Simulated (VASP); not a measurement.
Set up this calculation in VASP 6.6.1, as the native input.

```yaml
Task: single point
Functional: PBEsol
Potentials_or_basis: VASP PAW PBE potentials, release 64 (Re, P)
Cutoff: 520 eV
k_mesh: 12 × 12 × 12
Occupations: gaussian, width 0.05 eV
Spin: no spin polarisation
Dipole_correction: no
Further_INCAR_settings: ALGO = Normal; EDIFF = 1e-07; NBANDS = 13
```

The structure of ReP lies in POSCAR:

```
ReP
1.0
    0.0000000000      2.4340979260      2.4340979260
    2.4340979260      0.0000000000      2.4340979260
    2.4340979260      2.4340979260      0.0000000000
Re P
1 1
Direct
    0.5000000000      0.5000000000      0.5000000000
    0.0000000000      0.0000000000      0.0000000000
```

The input as run:

INCAR

```
ALGO = Normal
EDIFF = 1E-7
ENCUT = 520
GGA = PS
ISIF = 2
ISMEAR = 0
LASPH = True
LCHARG = True
LELF = True
LREAL = False
LVHAR = True
LWAVE = False
NBANDS = 13
NELM = 60
PREC = Accurate
SIGMA = 0.05
```

KPOINTS

```
k-points
0
Gamma
  12 12 12
```

Potentials or basis: VASP PAW PBE potentials, release 64 (Re, P).

Run with:

```sh
$ cat potpaw_PBE.64/Re/POTCAR potpaw_PBE.64/P/POTCAR > POTCAR
$ mpirun -np 1 vasp_std > vasp.out
```

It gave:

| Item | Value |
| --- | --- |
| Pressure | 1.5 GPa |
| Band gap on the k mesh | zero (bands 6 and 7 overlap by 0.80 eV) |

Caveat: the PAW data sets were made with another functional, which shifts forces and pressure a little; spin-orbit coupling is left out, which moves the levels of the heavy elements.

Run time: 17 s on 1 thread of Intel Xeon 8481C, with other jobs on the host, peak memory 0.17 GiB.
